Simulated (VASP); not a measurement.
Input of a VASP 6.6.1 run:

File INCAR:

```
SYSTEM = Si3Ni4
PREC = Accurate ; ENCUT = 520
EDIFF = 1E-6 ; ISMEAR = 0
SIGMA = 0.1 ; LREAL = .False.
LASPH = .True. ; NELM = 120
ALGO = Normal ; ISIF = 2
LWAVE = .False. ; LCHARG = .False.
LDIPOL = .True. ; IDIPOL = 3
DIPOL = 0.5 0.5 0.500 ; GGA = PE
NBANDS = 65 ; GGA_COMPAT = .False.
NELMDL = -8
```

Contents of KPOINTS:

```
regular mesh
0
Gamma
  11 11 1
  0 0 0
```

POSCAR

```
Si3Ni4
1.0
    3.0552835571      0.0000000000      0.0000000000
    0.0000000000      3.2583147393      0.0000000000
    0.0000000000      0.0000000000     30.6134551586
Ni Si
8 6
Direct
    0.5000000000      0.5000000000      0.2512108713
    0.0000000000      0.0000000000      0.2939838890
    0.5000000000      0.5000000000      0.3993442175
    0.0000000000      0.0000000000      0.4475184484
    0.5000000000      0.5000000000      0.5524815758
    0.0000000000      0.0000000000      0.6006557954
    0.5000000000      0.5000000000      0.7060160955
    0.0000000000      0.0000000000      0.7487890889
    0.5000000000      0.5000000000      0.3218060433
    0.0000000000      0.0000000000      0.3697763451
    0.5000000000      0.5000000000      0.4757241161
    0.0000000000      0.0000000000      0.5242759096
    0.5000000000      0.5000000000      0.6302236680
    0.0000000000      0.0000000000      0.6781939361
```

Potentials or basis: VASP PAW PBE potentials, release 64 (Ni, Si).

Run with:

```console
$ cat potpaw_PBE.64/Ni/POTCAR potpaw_PBE.64/Si/POTCAR > POTCAR
$ mpirun -np 1 vasp_std > vasp.out
```

Problem. What does it give for the band gap on the k mesh?

Solution. Zero (bands 52 and 53 overlap by 0.68 eV).

Problem. What does it give for the largest force?

Solution. 0.036 eV/Å.

Forces in eV/Å, atoms in the order of the input:
```
Ni   0.000  0.000 -0.036
Ni   0.000  0.000 -0.022
Ni   0.000  0.000  0.000
Ni   0.000  0.000 -0.012
Ni   0.000  0.000  0.012
Ni   0.000  0.000  0.000
Ni   0.000  0.000  0.022
Ni   0.000  0.000  0.036
Si   0.000  0.000  0.030
Si   0.000  0.000  0.014
Si   0.000  0.000  0.002
Si   0.000  0.000 -0.002
Si   0.000  0.000 -0.014
Si   0.000  0.000 -0.030
```

Spin polarisation is off, so any magnetic state and its effect on volume and gap are missing.

The PBE single point behind this (14 atoms in its input) took 24 min on one MPI rank of Intel Xeon Platinum 8488C (Sapphire Rapids). The host was shared with other jobs, which can slow a run.
